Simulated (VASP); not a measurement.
A run of VASP 6.6.1:

File INCAR:

```
SYSTEM = BaF2
  PREC = Accurate
  ENCUT = 600
  EDIFF = 1E-6
  ISMEAR = 0
  SIGMA = 0.02
  LREAL = .False.
  LASPH = .True.
  NELM = 120
  ALGO = Normal
  ISIF = 2
  LWAVE = .False.
  LCHARG = .False.
  GGA = PE
  NBANDS = 19
  GGA_COMPAT = .False.
```

Contents of KPOINTS:

```
Automatic mesh
0
Gamma
  6 6 6
  0 0 0
```

POSCAR

```
BaF2
1.0
    0.0000000000      3.1539237674      3.1539237674
    3.1539237674      0.0000000000      3.1539237674
    3.1539237674      3.1539237674      0.0000000000
Ba F
1 2
Direct
    0.0000000000      0.0000000000      0.0000000000
    0.2500000000      0.2500000000      0.2500000000
    0.7500000000      0.7500000000      0.7500000000
```

Potentials or basis: VASP PAW PBE potentials, release 64 (Ba_sv, F).

Command:

```bash
$ cat potpaw_PBE.64/Ba_sv/POTCAR potpaw_PBE.64/F/POTCAR > POTCAR
$ mpirun -np 1 vasp_std > vasp.out
```

Hardware: 1 thread of Intel Xeon 6975P-C, with other jobs on the host.

Q: How long does it take, and how much memory?

A: Run time: 22 s on 1 thread of Intel Xeon 6975P-C (shared host), peak memory 0.21 GiB. Counts: scf iterations 13, k points 16.
